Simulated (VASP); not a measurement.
Runs of VASP 6.6.1 on HfN. The structure is that of space group I-4m2 (No. 119), or close to it. The cells are those of the table. 

```tsv
cell	gap on the mesh (eV)	pressure (GPa)
a = 3.386, b = 3.386, c = 3.776 Å, angles 56.1, 56.1, 67.8°, 2 atoms	none	(a)
a = 3.613, b = 3.613, c = 3.271 Å, angles 63.1, 63.1, 53.8°, 2 atoms	none	-2.5
a = 3.792, b = 3.792, c = 3.097 Å, angles 65.9, 65.9, 48.2°, 2 atoms	none	-5.7
a = 3.379, b = 3.379, c = 3.902 Å, angles 54.7, 54.7, 70.5°, 2 atoms	none	-9.0
```

Alike in all rows: task single point; level PBE; potentials or basis VASP PAW PBE potentials, release 64 (Hf_pv, N); no spin polarisation; k mesh 24 × 24 × 24; cutoff (eV) 520; smearing gaussian 0.15 eV.

Estimate the missing entries.

(a) -5.1.

Caveats: spin-orbit coupling is left out, which moves the levels of the heavy elements; an odd number of electrons without spin polarisation forces a metal; a magnetic or distorted state may lie lower; the stress differs along the axes, from -12 to 9 GPa (at least some runs); the stress differs along the axes, from -21 to 7 GPa (at least some runs); the stress differs along the axes, from -34 to 9 GPa (at least some runs); the stress differs along the axes, from -15 to 4 GPa (at least some runs).

A k mesh can miss the band edges, and the runs leave out spin-orbit coupling on Hf.

A gap of «none» marks levels without a gap at the run's occupations.

Cost: 4 timed runs behind this (PBE single point; inputs of 2 atoms) took 3.1 to 8.8 min of wall time each, on one MPI rank of Intel Xeon Platinum 8559C (Emerald Rapids) or virtual AMD Turin. Launch command: `mpirun -np 1 vasp_std > vasp.out`. The hosts were shared with other jobs.
